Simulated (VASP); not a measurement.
# HfO2 (Fm-3m) in VASP: single point with r2SCAN

Aim: the single point of HfO2 with r2SCAN.

All numbers are computed with VASP 6.6.1; they aren't measurements. Logs are shortened: lines on timing, memory, paths and dates and some standing lists are left out, and cuts for length are marked.

## (1) The cell of the first run

It takes space group Fm-3m (No. 225, cubic). Conventional cell: a = 5.045 Å, b = 5.045 Å, c = 5.045 Å, α = 90.00°, β = 90.00°, γ = 90.00°. Hf (site symmetry m-3m) has 8 O at 2.18 Å within 2.9 Å. Within 2.9 Å of O (site symmetry -43m) lie 4 Hf at 2.18 Å and 6 O at 2.52 Å.

## (2) Single point, r2SCAN

POSCAR

```
HfO2
1.0
    0.0000000000      2.5222551871      2.5222551871
    2.5222551871      0.0000000000      2.5222551871
    2.5222551871      2.5222551871      0.0000000000
Hf O
1 2
Direct
    0.0000000000      0.0000000000      0.0000000000
    0.7500000000      0.7500000000      0.7500000000
    0.2500000000      0.2500000000      0.2500000000
```

INCAR.step1

```
PREC     = Accurate       # precision mode
ENCUT    = 660            # plane-wave cutoff, eV
ISMEAR   = 0              # smearing method
SIGMA    = 0.02           # smearing width, eV
LREAL    = F              # projectors in reciprocal space
LASPH    = T              # aspherical terms in the spheres
NELM     = 120            # most SCF steps
NBANDS   = 18             # bands
GGA      = PE             # functional
ALGO     = Normal         # electronic algorithm
EDIFF    = 1E-5           # SCF threshold, eV
LWAVE    = T              # write WAVECAR
LCHARG   = F              # write CHGCAR
GGA_COMPAT= F
```

INCAR.step2

```
PREC     = Accurate       # precision mode
ENCUT    = 660            # plane-wave cutoff, eV
EDIFF    = 1E-6           # SCF threshold, eV
ISMEAR   = 0              # smearing method
SIGMA    = 0.02           # smearing width, eV
LREAL    = F              # projectors in reciprocal space
LASPH    = T              # aspherical terms in the spheres
NELM     = 120            # most SCF steps
ALGO     = Normal         # electronic algorithm
ISIF     = 2              # what is computed and relaxed
LWAVE    = F              # write WAVECAR
LCHARG   = F              # write CHGCAR
METAGGA  = R2SCAN         # meta-GGA
LMIXTAU  = T            
NBANDS   = 18             # bands
ISTART   = 1            
GGA_COMPAT= F
```

KPOINTS

```
Automatic mesh
0
Gamma
  8 8 8
```

Potentials or basis: VASP PAW PBE potentials, release 64 (Hf_pv, O).

Run with:

```bash
$ cat potpaw_PBE.64/Hf_pv/POTCAR potpaw_PBE.64/O/POTCAR > POTCAR
$ cp INCAR.step1 INCAR
$ mpirun -np 1 vasp_std > vasp.out
$ cp INCAR.step2 INCAR
$ mpirun -np 1 vasp_std > vasp.out
```

OUTCAR:

```text
PREC = Accurate
   ENCUT = 660
   EDIFF = 1E-6
   ISMEAR = 0
   LREAL = F
   LASPH = T
   NELM = 120
   ISIF = 2
   METAGGA = R2SCAN
   ISTART = 1

 ion  position               nearest neighbor table
   1  0.000  0.000  0.000-   2 2.18   2 2.18   2 2.18   2 2.18   3 2.18   3 2.18   3 2.18   3 2.18

   2  0.750  0.750  0.750-   1 2.18   1 2.18   1 2.18   1 2.18
   3  0.250  0.250  0.250-   1 2.18   1 2.18   1 2.18   1 2.18

  LATTYP: Found a face centered cubic cell.
 ALAT       =     5.0445103742

  Lattice vectors:

 A1 = (   0.0000000000,   2.5222551871,   2.5222551871)
 A2 = (   2.5222551871,   0.0000000000,   2.5222551871)
 A3 = (   2.5222551871,   2.5222551871,   0.0000000000)

Analysis of symmetry for initial positions (statically):
=====================================================================
 Subroutine PRICEL returns:
 Original cell was already a primitive cell.

 Routine SETGRP: Setting up the symmetry group for a
 face centered cubic supercell.

 Subroutine GETGRP returns: Found 48 space group operations
 (whereof 48 operations were pure point group operations)
 out of a pool of 48 trial point group operations.

The static configuration has the point symmetry O_h .

Analysis of symmetry for dynamics (positions and initial velocities):
=====================================================================
 Subroutine PRICEL returns:
 Original cell was already a primitive cell.

 Routine SETGRP: Setting up the symmetry group for a
 face centered cubic supercell.

 Subroutine GETGRP returns: Found 48 space group operations
 (whereof 48 operations were pure point group operations)
 out of a pool of 48 trial point group operations.

The dynamic configuration has the point symmetry O_h .

 Subroutine INISYM returns: Found 48 space group operations
 (whereof 48 operations are pure point group operations),
 and found     1 'primitive' translations

----------------------------------------------------------------------------------------

                                     Primitive cell

  volume of cell :      32.0920

  direct lattice vectors                    reciprocal lattice vectors
     0.000000000  2.522255187  2.522255187    -0.198235295  0.198235295  0.198235295
     2.522255187  0.000000000  2.522255187     0.198235295 -0.198235295  0.198235295
     2.522255187  2.522255187  0.000000000     0.198235295  0.198235295 -0.198235295

  length of vectors
     3.567007493  3.567007493  3.567007493     0.343353602  0.343353602  0.343353602

  position of ions in fractional coordinates (direct lattice)
     0.000000000  0.000000000  0.000000000
     0.750000000  0.750000000  0.750000000
     0.250000000  0.250000000  0.250000000

  ion indices of the primitive-cell ions
   primitive index   ion index
                 1           1
                 2           2
                 3           3

----------------------------------------------------------------------------------------

 KPOINTS: Automatic mesh

Automatic generation of k-mesh.
 Grid dimensions read from file:
 generate k-points for:    8    8    8

 Generating k-lattice:

  Cartesian coordinates                     Fractional coordinates (reciprocal lattice)
    -0.024779412  0.024779412  0.024779412     0.125000000  0.000000000  0.000000000
     0.024779412 -0.024779412  0.024779412     0.000000000  0.125000000  0.000000000
     0.024779412  0.024779412 -0.024779412     0.000000000  0.000000000  0.125000000

  Length of vectors
     0.042919200  0.042919200  0.042919200

  Shift w.r.t. Gamma in fractional coordinates (k-lattice)
     0.000000000  0.000000000  0.000000000

 Subroutine IBZKPT returns following result:
 ===========================================

 Found     29 irreducible k-points:

 Following reciprocal coordinates:
            Coordinates               Weight
  0.000000  0.000000  0.000000      1.000000
  0.125000  0.000000  0.000000      8.000000
  0.250000  0.000000  0.000000      8.000000
  0.375000  0.000000  0.000000      8.000000
  0.500000  0.000000  0.000000      4.000000
  0.125000  0.125000  0.000000      6.000000
[... 16 lines left out ...]
  0.500000  0.250000  0.125000     48.000000
 -0.375000  0.250000  0.125000     24.000000
 [... further k-points ...]
   k-points           NKPTS =     29   k-points in BZ     NKDIM =     29   number of bands    NBANDS=     18
   number of dos      NEDOS =    301   number of ions     NIONS =      3
   total plane-waves  NPLWV =  27000
   dimension x,y,z NGX =    30 NGY =   30 NGZ =   30
   dimension x,y,z NGXF=    60 NGYF=   60 NGZF=   60
   ions per type =               1   2
   NGX,Y,Z   is equivalent  to a cutoff of  13.98, 13.98, 13.98 a.u.
   NGXF,Y,Z  is equivalent  to a cutoff of  27.96, 27.96, 27.96 a.u.
 SYSTEM =  unknown system
   PREC   = accura    normal or accurate (medium, high low for compatibility)
   ISTART =      1    job   : 0-new  1-cont  2-samecut
   ICHARG =      0    charge: 1-file 2-atom 10-const
   ISPIN  =      1    spin polarized calculation?
   LNONCOLLINEAR =      F non collinear calculations
   LSORBIT =      F    spin-orbit coupling
   LASPH  =      T    aspherical Exc in radial PAW
   ENCUT  =  660.0 eV  48.51 Ry    6.96 a.u.   7.47  7.47  7.47*2*pi/ulx,y,z
   NELM   =    120;   NELMIN=  2; NELMDL=  0     # of ELM steps
   EDIFF  = 0.1E-05   stopping-criterion for ELM
   LREAL  =      F    real-space projection
   EDIFFG = 0.1E-04   stopping-criterion for IOM
   NSW    =      0    number of steps for IOM
   IBRION =     -1    ionic relax: 0-MD 1-quasi-New 2-CG
   NFREE  =      0    steps in history (QN), initial steepest desc. (CG)
   ISIF   =      2    stress and relaxation
   ISYM   =      2    0-nonsym 1-usesym 2-fastsym
   POTIM  = 0.5000    time-step for ionic-motion
   TEBEG  =    0.0;   TEEND  =   0.0 temperature during run
   PSTRESS=    0.0 pullay stress
   NELECT =      22.0000    total number of electrons
   NUPDOWN=      -1.0000    fix difference up-down
   EMIN   =  10.00;   EMAX   =-10.00  energy-range for DOS
   EFERMI =   0.00;   METHOD = LEGACY
   ISMEAR =     0;   SIGMA  =   0.02  broadening in eV -4-tet -1-fermi 0-gaus
   EFERMI_NEDOS =   21; number of points for ismear=-14 and -15
   IALGO  =     38    algorithm
   IMIX   =      4    mixing-type and parameters
     AMIX     =   0.40;   BMIX     =  1.00
     AMIX_MAG =   1.60;   BMIX_MAG =  1.00
  volume/ion in A,a.u.               =      10.70        72.19
  Fermi-wavevector in a.u.,A,eV,Ry     =   1.443500  2.727819 28.350343  2.083691
  Thomas-Fermi vector in A             =   2.561900
   LORBIT       =      0    0 simple, 1 ext, 2 COOP (PROOUT), +10 PAW based schemes
   METAGGA = R2SCAN    functional components
   LHFCALC =     F    Hartree Fock is set to
   AEXX    =    0.0000 exact exchange contribution
   IVDW    =     0    specifies the selected vdW correction
   LEPSILON=     F    determine dielectric tensor
   LRPA    =     F    only Hartree local field effects (RPA)
 non-spin polarized calculation
 Gauss-broadening in eV      SIGMA  =   0.02
  energy-cutoff  :      660.00
  volume of cell :       32.09
 maximum number of plane-waves:      1254
 NGX is ok and might be reduce to    30
   NGX = 15   NGY = 15   NGZ = 15

 number of electron      21.9999999 magnetization

 Free energy of the ion-electron system (eV)
  ---------------------------------------------------
  ext. energy  EPLUGINS =         0.00000000
  ---------------------------------------------------
  free energy    TOTEN  =       -68.56474992 eV

  energy without entropy =      -68.56474992  energy(sigma->0) =      -68.56474992

 E-fermi :   4.1509     XC(G=0): -12.6657

 val. band max:        4.0348594565   @ k =   0.5000   0.5000   0.0000
 cond. band min:       8.3776897765   @ k =   0.5000   0.5000   0.0000
 fundamental gap:      4.3428303201
 Fermi energy:         4.1509476820

 k-point     1 :       0.0000    0.0000    0.0000
  band No.  band energies     occupation
      1     -26.5473      2.00000
      2     -26.5473      2.00000
      3     -26.5473      2.00000
      4     -15.7866      2.00000
      5     -12.7107      2.00000
      6      -1.5004      2.00000
[... 10 lines left out ...]
     17      15.2319      0.00000
     18      16.8017      0.00000

 k-point     2 :       0.1250    0.0000    0.0000
  band No.  band energies     occupation
      1     -26.6219      2.00000
      2     -26.5550      2.00000
      3     -26.5550      2.00000
      4     -15.5704      2.00000
      5     -12.8834      2.00000
      6      -1.3444      2.00000
[... 10 lines left out ...]
     17      14.9471      0.00000
     18      16.8005      0.00000

 k-point     3 :       0.2500    0.0000    0.0000
  band No.  band energies     occupation
      1     -26.7943      2.00000
      2     -26.5737      2.00000
      3     -26.5737      2.00000
      4     -15.0640      2.00000
      5     -13.2300      2.00000
      6      -0.9569      2.00000
[... 10 lines left out ...]
     17      14.4464      0.00000
     18      16.7950      0.00000

 k-point     4 :       0.3750    0.0000    0.0000
  band No.  band energies     occupation
      1     -26.9571      2.00000
      2     -26.5923      2.00000
      3     -26.5923      2.00000
      4     -14.6462      2.00000
      5     -13.4156      2.00000
      6      -0.5655      2.00000
[... 375 lines left out ...]
      4     -14.6276      2.00000
      5     -13.4942      2.00000
      6      -0.9612      2.00000
[... 10 lines left out ...]
     17      14.7132      0.00000
     18      16.7966      0.00000

 k-point    23 :       0.5000    0.2500    0.1250
  band No.  band energies     occupation
      1     -26.9265      2.00000
      2     -26.7127      2.00000
      3     -26.6187      2.00000
      4     -14.2463      2.00000
      5     -13.6402      2.00000
      6      -0.9501      2.00000
[... 10 lines left out ...]
     17      15.5826      0.00000
     18      16.7939      0.00000

 k-point    24 :      -0.3750    0.2500    0.1250
  band No.  band energies     occupation
      1     -26.9568      2.00000
      2     -26.7379      2.00000
      3     -26.6290      2.00000
      4     -14.1738      2.00000
      5     -13.5991      2.00000
      6      -0.9508      2.00000
[... 10 lines left out ...]
     17      15.7069      0.00000
     18      16.7922      0.00000

 [... further k-points ...]

------------------------ aborting loop because EDIFF is reached ----------------------------------------

  FORCE on cell =-STRESS in cart. coord.  units (eV):
  Direction    XX          YY          ZZ          XY          YZ          ZX
  --------------------------------------------------------------------------------------
  -------------------------------------------------------------------------------------
  Total       -0.4231232     -0.4231232     -0.4231232      0.0000000      0.0000000      0.0000000
  in kB      -21.1242025    -21.1242025    -21.1242025      0.0000000      0.0000000      0.0000000
  external PRESSURE =     -21.1242025 kB  Pullay stress =       0.0000000 kB

 VOLUME and BASIS-vectors are now :
 -----------------------------------------------------------------------------
  energy-cutoff  :      660.00
  volume of cell :       32.09
      direct lattice vectors                 reciprocal lattice vectors
     0.000000000  2.522255187  2.522255187    -0.198235295  0.198235295  0.198235295
     2.522255187  0.000000000  2.522255187     0.198235295 -0.198235295  0.198235295
     2.522255187  2.522255187  0.000000000     0.198235295  0.198235295 -0.198235295

 POSITION                                       TOTAL-FORCE (eV/Angst)
 -----------------------------------------------------------------------------------
      0.00000      0.00000      0.00000         0.000000      0.000000      0.000000
      3.78338      3.78338      3.78338         0.000000      0.000000      0.000000
      1.26113      1.26113      1.26113        -0.000000     -0.000000     -0.000000
 -----------------------------------------------------------------------------------
    total drift:                                0.000000     -0.000000      0.000000

  FREE ENERGIE OF THE ION-ELECTRON SYSTEM (eV)
  ---------------------------------------------------
  free  energy   TOTEN  =       -68.5647499205 eV

  energy  without entropy=      -68.5647499205  energy(sigma->0) =      -68.56474992
```

Wall time 70 s (1 thread of Intel Xeon Platinum 8375C at 2.90GHz (Ice Lake), shared host); peak memory 0.18 GiB.

What came out:

```yaml
Free_energy: -68.5647 eV
Pressure: -2.1 GPa
Band_gap_on_the_k_mesh: 4.34 eV
```

Caveat: the PAW data sets were made with another functional, which shifts forces and pressure a little; spin-orbit coupling is left out, which moves the levels of the heavy elements.
